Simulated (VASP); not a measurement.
# Mg3S2 (P1) in VASP: relaxation of cell and atoms with PBE

Aim: the relaxation of cell and atoms of Mg3S2 with PBE.

Everything below comes from runs of VASP 6.6.1. Logs are shortened: lines on timing, memory, paths and dates and some standing lists are left out, and cuts for length are marked.

### 1 The cell of the first run

The typed cell holds 10 atoms: a = 3.618 Å, b = 7.216 Å, c = 7.811 Å, α = 103.98°, β = 101.97°, γ = 90.29°.

### 2 Relaxation of cell and atoms, PBE

File INCAR:

```
ALGO     = Normal         # electronic algorithm
EDIFF    = 1E-7           # SCF threshold, eV
EDIFFG   = -0.025         # ionic threshold
ENCUT    = 600            # plane-wave cutoff, eV
GGA      = PE             # functional
GGA_COMPAT= False        
IBRION   = 2              # ionic algorithm
ISIF     = 3              # what is computed and relaxed
ISMEAR   = 0              # smearing method
LASPH    = True           # aspherical terms in the spheres
LCHARG   = False          # write CHGCAR
LREAL    = False          # projectors in reciprocal space
LWAVE    = False          # write WAVECAR
NELM     = 120            # most SCF steps
NELMIN   = 4            
NSW      = 80             # ionic steps
PREC     = Accurate       # precision mode
SIGMA    = 0.1            # smearing width, eV
```

File KPOINTS:

```
k-points
0
Gamma
  4 2 4
```

File POSCAR:

```
Mg3S2
1.0
   -0.0090018068     -3.6177730394      0.0433282715
    7.2156947577      0.0180036136     -0.0439811616
   -1.8456576827      1.7132885156      7.3940988653
Mg S
6 4
Direct
   -0.0049381087     -0.0226337984     -0.0000608003
    0.0011270868      0.5028915412      0.0117099179
    0.3512917979      0.1789029194      0.6845125384
    0.2982067071      0.6876106880      0.7121790105
    0.7310753252      0.3343521089      0.3134927427
    0.6241734003      0.8311353721      0.3152902694
    0.1610882108      0.0731942646      0.3275742938
    0.1861995152      0.6037653124      0.3266593854
    0.8389217110      0.4231732014      0.6632561419
    0.8128543544      0.8876083905      0.6453865002
```

Potentials or basis: VASP PAW PBE potentials, release 64 (Mg, S).

Command:

```sh
$ cat potpaw_PBE.64/Mg/POTCAR potpaw_PBE.64/S/POTCAR > POTCAR
$ mpirun -np 1 vasp_std > vasp.out
```

OUTCAR:

```text
EDIFF = 1E-7
   EDIFFG = -0.025
   ENCUT = 600
   GGA = PE
   IBRION = 2
   ISIF = 3
   ISMEAR = 0
   LASPH = True
   LREAL = False
   NELM = 120
   NELMIN = 4
   NSW = 80
   PREC = Accurate

 ion  position               nearest neighbor table
   1  0.995  0.977  1.000-   7 2.43  10 2.63   4 3.07   4 3.33   6 3.36   5 3.39   6 3.40   2 3.45
                             3 3.59   3 3.60
   2  0.001  0.503  0.012-   8 2.34   9 2.58   5 3.21   4 3.31   6 3.37   6 3.43   1 3.45   3 3.48
                             3 3.48   4 3.58   5 3.58
   3  0.351  0.179  0.685-   9 2.55   9 2.57   7 2.65  10 2.69  10 2.78   2 3.48   2 3.48   1 3.59
                             1 3.60   4 3.61   4 3.63   6 3.65
   4  0.298  0.688  0.712-  10 2.33   9 2.43  10 2.56   9 2.76   8 2.87   1 3.07   2 3.31   1 3.33
                             2 3.58   3 3.61   3 3.63
   5  0.731  0.334  0.313-   7 2.46   8 2.51   9 2.60   8 2.78   7 2.82   2 3.21   1 3.39   2 3.58
                             6 3.60   6 3.65
   6  0.624  0.831  0.315-   8 2.31   7 2.43  10 2.46   7 2.58   8 2.62   1 3.36   2 3.37   1 3.40
                             2 3.43   5 3.60   3 3.65   5 3.65
   7  0.161  0.073  0.328-   6 2.43   1 2.43   5 2.46   6 2.58   3 2.65   5 2.82
   8  0.186  0.604  0.327-   6 2.31   2 2.34   5 2.51   6 2.62   5 2.78   4 2.87
   9  0.839  0.423  0.663-   4 2.43   3 2.55   3 2.57   2 2.58   5 2.60   4 2.76
  10  0.813  0.888  0.645-   4 2.33   6 2.46   4 2.56   1 2.63   3 2.69   3 2.78

  LATTYP: Found a triclinic cell.
 ALAT       =     9.2660078179
 B/A-ratio  =     0.7787443519
 C/A-ratio  =     0.3904641309
 COS(alpha) =     0.0050557921
 COS(beta)  =     0.1787718452
 COS(gamma) =     0.5751603905

  Lattice vectors:

 A1 = (   5.3700370750,   1.7312921292,   7.3501177037)
 A2 = (   7.2156947577,   0.0180036136,  -0.0439811616)
 A3 = (   0.0090018068,   3.6177730394,  -0.0433282715)

Analysis of symmetry for initial positions (statically):
=====================================================================
 Subroutine PRICEL returns:
 Original cell was already a primitive cell.

 Routine SETGRP: Setting up the symmetry group for a
 triclinic supercell.

 Subroutine GETGRP returns: Found  1 space group operations
 (whereof  1 operations were pure point group operations)
 out of a pool of  2 trial point group operations.

The static configuration has the point symmetry C_1 .

Analysis of symmetry for dynamics (positions and initial velocities):
=====================================================================
 Subroutine PRICEL returns:
 Original cell was already a primitive cell.

 Routine SETGRP: Setting up the symmetry group for a
 triclinic supercell.

 Subroutine GETGRP returns: Found  1 space group operations
 (whereof  1 operations were pure point group operations)
 out of a pool of  2 trial point group operations.
[... 121 lines left out ...]
   TEBEG  =    0.0;   TEEND  =   0.0 temperature during run
   PSTRESS=    0.0 pullay stress
   NELECT =      36.0000    total number of electrons
   NUPDOWN=      -1.0000    fix difference up-down
   EMIN   =  10.00;   EMAX   =-10.00  energy-range for DOS
   EFERMI =   0.00;   METHOD = LEGACY
   ISMEAR =     0;   SIGMA  =   0.10  broadening in eV -4-tet -1-fermi 0-gaus
   EFERMI_NEDOS =   21; number of points for ismear=-14 and -15
   IALGO  =     38    algorithm
   IMIX   =      4    mixing-type and parameters
     AMIX     =   0.40;   BMIX     =  1.00
     AMIX_MAG =   1.60;   BMIX_MAG =  1.00
  volume/ion in A,a.u.               =      19.33       130.42
  Fermi-wavevector in a.u.,A,eV,Ry     =   0.934960  1.766818 11.893536  0.874150
  Thomas-Fermi vector in A             =   2.061818
   LORBIT       =      0    0 simple, 1 ext, 2 COOP (PROOUT), +10 PAW based schemes
   GGA     = PE    functional components
   LHFCALC =     F    Hartree Fock is set to
   AEXX    =    0.0000 exact exchange contribution
   IVDW    =     0    specifies the selected vdW correction
   LEPSILON=     F    determine dielectric tensor
   LRPA    =     F    only Hartree local field effects (RPA)
 conjugate gradient relaxation of ions
 non-spin polarized calculation
 Gauss-broadening in eV      SIGMA  =   0.10
  energy-cutoff  :      600.00
  volume of cell :      193.26
 maximum number of plane-waves:      6475
 NGX is ok and might be reduce to    30

--------------------------------------- Ionic step        1  -------------------------------------------

 number of electron      36.0000000 magnetization

 Free energy of the ion-electron system (eV)
  ---------------------------------------------------
  ext. energy  EPLUGINS =         0.00000000
  ---------------------------------------------------
  free energy    TOTEN  =       -34.01381059 eV

  energy without entropy =      -34.01378623  energy(sigma->0) =      -34.01379841

------------------------ aborting loop because EDIFF is reached ----------------------------------------

  FORCE on cell =-STRESS in cart. coord.  units (eV):
  Direction    XX          YY          ZZ          XY          YZ          ZX
  --------------------------------------------------------------------------------------
  -------------------------------------------------------------------------------------
  Total        4.7764578      3.8457555      5.5424476     -0.2817183      0.8768040      0.5982769
  in kB       39.5975830     31.8819148     45.9477581     -2.3354892      7.2688421      4.9598091
  external PRESSURE =      39.1424187 kB  Pullay stress =       0.0000000 kB
[... 113 lines left out ...]
  FREE ENERGIE OF THE ION-ELECTRON SYSTEM (eV)
  ---------------------------------------------------
  free  energy   TOTEN  =       -34.5260471516 eV

  energy  without entropy=      -34.5259757812  energy(sigma->0) =      -34.52601147

[... ionic steps 4 to 16 ...]

--------------------------------------- Ionic step       17  -------------------------------------------

 number of electron      35.9999999 magnetization

------------------------ aborting loop because EDIFF is reached ----------------------------------------
[... 83 lines left out ...]
--------------------------------------- Ionic step       19  -------------------------------------------

 number of electron      35.9999999 magnetization

 Free energy of the ion-electron system (eV)
  ---------------------------------------------------
  ext. energy  EPLUGINS =         0.00000000
  ---------------------------------------------------
  free energy    TOTEN  =       -34.84223456 eV

  energy without entropy =      -34.84223446  energy(sigma->0) =      -34.84223451

 E-fermi :   4.7521     XC(G=0):  -9.1310

 val. band max:        4.4177813948   @ k =   0.5000  -0.0000   0.2500
 cond. band min:       5.0922206273   @ k =   0.5000  -0.0000  -0.0000
 fundamental gap:      0.6744392324
 Fermi energy:         4.7521090956

 k-point     1 :       0.0000    0.0000    0.0000
  band No.  band energies     occupation
      1      -9.9716      2.00000
      2      -9.1105      2.00000
      3      -9.0059      2.00000
      4      -8.9667      2.00000
      5      -1.9913      2.00000
      6      -1.9282      2.00000
[... 566 lines left out ...]
  FREE ENERGIE OF THE ION-ELECTRON SYSTEM (eV)
  ---------------------------------------------------
  free  energy   TOTEN  =       -34.8422345567 eV

  energy  without entropy=      -34.8422344558  energy(sigma->0) =      -34.84223451

 reached required accuracy - stopping structural energy minimisation
```

It took 31 min on 1 thread of Oxide Virtual Turin-like, shared host; peak memory 0.37 GiB.

Results:

- Free energy: -34.8422 eV
- Relaxed volume: 19.93 Å³/atom
- Relaxed cell: a = 3.626 Å, b = 7.253 Å, c = 8.001 Å, α = 103.11°, β = 103.08°, γ = 90.00°
- Space group after relaxing (to 0.1 Å): Imm2 (No. 44)
- Energy gained by relaxing: 82.8 meV/atom
- Ionic steps: 19
- Pressure after relaxing: 0.0 GPa
- Largest force after relaxing: 0.017 eV/Å
- Band gap on the k mesh: 0.67 eV (least direct gap 0.74 eV)

Forces in eV/Å, atoms in the order of the input:
```
Mg   0.003 -0.005  0.005
Mg   0.010  0.000 -0.004
Mg   0.011  0.013 -0.002
Mg  -0.003  0.003 -0.017
Mg  -0.007 -0.003 -0.001
Mg   0.008 -0.009 -0.009
S   -0.005  0.000  0.012
S    0.004  0.000  0.017
S   -0.010 -0.001 -0.003
S   -0.010  0.002  0.002
```

The path:
| step | energy change (eV) | largest force (eV/Å) | pressure (GPa) | volume (Å³) |
| --- | --- | --- | --- | --- |
| 1 | 0.0000 | 1.8932 | 3.91 | 193.26 |
| 2 | -0.5021 | 0.8839 | -1.37 | 206.76 |
| 3 | -0.5122 | 0.7646 | -2.06 | 209.12 |
| 4 | -0.6669 | 0.5884 | -0.86 | 203.70 |
| 5 | -0.7260 | 0.6378 | 0.74 | 198.01 |
| 6 | -0.7796 | 0.3873 | 0.30 | 198.99 |
| 7 | -0.8034 | 0.3205 | -0.11 | 200.20 |
| 8 | -0.8175 | 0.1511 | -0.01 | 199.69 |
| 9 | -0.8200 | 0.0697 | 0.07 | 199.37 |
| 10 | -0.8221 | 0.0493 | -0.06 | 199.72 |
| 11 | -0.8229 | 0.0579 | -0.22 | 200.16 |
| 12 | -0.8242 | 0.0509 | -0.09 | 199.69 |
| 13 | -0.8249 | 0.0536 | 0.09 | 199.04 |
| 14 | -0.8259 | 0.0446 | 0.05 | 199.15 |
| 15 | -0.8267 | 0.0722 | -0.05 | 199.47 |
| 16 | -0.8268 | 0.0537 | -0.03 | 199.39 |
| 17 | -0.8275 | 0.0334 | -0.01 | 199.34 |
| 18 | -0.8280 | 0.0276 | 0.01 | 199.26 |
| 19 | -0.8284 | 0.0173 | -0.02 | 199.34 |

Final structure:
```
CELL_PARAMETERS angstrom
0.00013 -3.62591 0.00021
7.25343 -0.00028 -0.00040
-1.81470 1.81176 7.57936
ATOMIC_POSITIONS crystal
Mg 0.99335 0.99386 0.99883
Mg 0.99619 0.48998 0.99929
Mg 0.34938 0.17489 0.69401
Mg 0.35163 0.67681 0.69991
Mg 0.65410 0.32894 0.30771
Mg 0.65302 0.82773 0.30643
S 0.16599 0.08488 0.33064
S 0.16602 0.58479 0.33062
S 0.83529 0.41927 0.66665
S 0.83503 0.91884 0.66591
```

Caveat: the k points lie up to 0.45 Å⁻¹ apart in the final cell.
